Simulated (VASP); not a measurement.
Write the native input for VASP 6.6.1 that does the following.

```
Task                   : single point
Functional             : PBE
Dispersion             : D3(BJ)
Potentials or basis    : VASP PAW PBE potentials, release 64 (Mo_sv, S)
Cutoff                 : 400 eV
k mesh                 : 15 × 15 × 1
Occupations            : gaussian, width 0.1 eV
Spin                   : no spin polarisation
Dipole correction      : yes
Further INCAR settings : ALGO = Normal; EDIFF = 1e-06; NBANDS = 20; NELMDL = -8
```

The structure of MoS2 lies in POSCAR:

```
MoS2
1.0
    3.1870000000      0.0000000000      0.0000000000
   -1.5935000000      2.7600229619      0.0000000000
    0.0000000000      0.0000000000     32.0000000000
Mo S
1 2
Direct
    0.0000000000      0.0000000000      0.5000000000
    0.3333333333      0.6666666667      0.5535625000
    0.6666666667      0.3333333333      0.4464375000
```

These files were run (other wordings do the same):

INCAR

```
PREC = Accurate
ENCUT = 400
EDIFF = 1E-6
ISMEAR = 0
SIGMA = 0.1
LREAL = F
LASPH = T
NELM = 120
ALGO = Normal
ISIF = 2
LWAVE = F
LCHARG = F
LDIPOL = T
IDIPOL = 3
DIPOL = 0.5 0.5 0.500
GGA = PE
IVDW = 12
NBANDS = 20
GGA_COMPAT = F
NELMDL = -8
```

KPOINTS

```
Automatic mesh
0
Gamma
  15 15 1
```

Potentials or basis: VASP PAW PBE potentials, release 64 (Mo_sv, S).

The run is started by

```bash
$ cat potpaw_PBE.64/Mo_sv/POTCAR potpaw_PBE.64/S/POTCAR > POTCAR
$ mpirun -np 1 vasp_std > vasp.out
```

Results of the run:

```json
{
 "Largest force": "1.713 eV/Å",
 "Band gap on the k mesh": "zero (bands 13 and 14 overlap by 0.40 eV)",
 "Dispersion energy per atom": "-0.303 eV"
}
```

Run time: 3.9 min on 1 thread of Intel Xeon 8481C (shared host), peak memory 0.36 GiB.
